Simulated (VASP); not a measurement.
Crystal: ZrO2.

```
CELL_PARAMETERS angstrom
0.00000 2.54507 2.54507
2.54507 0.00000 2.54507
2.54507 2.54507 0.00000
ATOMIC_POSITIONS crystal
Zr 0.00000 0.00000 0.00000
O 0.75000 0.75000 0.75000
O 0.25000 0.25000 0.25000
```

Base run:

| Item | Value |
| --- | --- |
| Program | VASP 6.6.1 |
| Functional | PBEsol |
| Potentials or basis | VASP PAW PBE potentials, release 64 (Zr_sv, O) |
| Cutoff | 600 eV |
| k mesh | 9 × 9 × 9 |
| Occupations | fermi-dirac, width 0.05 eV |
| Spin | no spin polarisation |

Its results: band gap on the k mesh 3.33 eV (least direct gap 3.82 eV); pressure -3.6 GPa.

Problem. The run is repeated on the same cell with these changes: functional from PBEsol to r2SCAN; cutoff from 600 eV to 660 eV. What comes out?

Solution. Band gap on the k mesh 3.93 eV (least direct gap 4.42 eV); pressure -0.1 GPa.

Caveats: the PAW data sets were made with another functional, which shifts forces and pressure a little; an odd mesh through Γ misses points on the zone boundary, where band edges can lie; the cell stands under tension (at least some runs).

Wall times with 3 atoms in the input: PBEsol single point, 57 s; r2SCAN single point, 4.1 min. They ran on one MPI rank of AMD EPYC 7R43 (Zen 3). Launch command: `mpirun -np 1 vasp_std > vasp.out`. This isn't a like-for-like benchmark. The hosts were shared with other jobs.
